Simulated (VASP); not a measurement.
Write the native input for VASP 6.6.1 that does the following.

* Task: single point
* Functional: RPBE
* Potentials or basis: VASP PAW PBE potentials, release 64 (Ni, Sb)
* Cutoff: 520 eV
* k mesh: 8 × 8 × 6
* Occupations: gaussian, width 0.05 eV
* Spin: collinear spin
* Starting moments: [0.05, 0.05, 0.0, 0.0] μB
* Dipole correction: no
* Further INCAR settings: ALGO = Normal; EDIFF = 1e-06; NBANDS = 27

The structure of NiSb lies in POSCAR:

```
NiSb
1.0
    4.0086571358      0.0000000000      0.0000000000
   -2.0043285679      3.4715989147      0.0000000000
    0.0000000000      0.0000000000      5.2094285306
Ni Sb
2 2
Direct
    0.0000000000      0.0000000000      0.0000000000
    0.0000000000      0.0000000000      0.5000000000
    0.3333333333      0.6666666667      0.2500000000
    0.6666666667      0.3333333333      0.7500000000
```

These files were run (other wordings do the same):

INCAR

```
ALGO = Normal
EDIFF = 1E-6
ENCUT = 520
GGA = RP
ISIF = 2
ISMEAR = 0
ISPIN = 2
LASPH = T
LCHARG = T
LELF = T
LMAXMIX = 4
LORBIT = 11
LREAL = F
LVHAR = T
LWAVE = F
MAGMOM = 0.05 0.05 0 0
NBANDS = 27
NELM = 150
PREC = Accurate
SIGMA = 0.05
```

KPOINTS

```
k-points
0
Gamma
  8 8 6
```

Potentials or basis: VASP PAW PBE potentials, release 64 (Ni, Sb).

Run with:

```sh
$ cat potpaw_PBE.64/Ni/POTCAR potpaw_PBE.64/Sb/POTCAR > POTCAR
$ mpirun -np 1 vasp_std > vasp.out
```

It gave:

| Quantity | Value |
| --- | --- |
| Pressure | -0.2 GPa |
| Band gap on the k mesh | zero (filled and empty bands overlap) |
| Net moment | 0.00 μB per cell |
| Valence electrons inside the program's atomic spheres | Ni 9.29; Sb 2.38 |

Caveat: the PAW data sets were made with another functional, which shifts forces and pressure a little; spin-orbit coupling is left out, which moves the levels of the heavy elements.

Run time: 3 min on 1 thread of Intel(R) Xeon(R) Platinum 8259CL CPU @ 2.50GHz (Skylake/Cascade Lake) (shared host), peak memory 0.28 GiB.
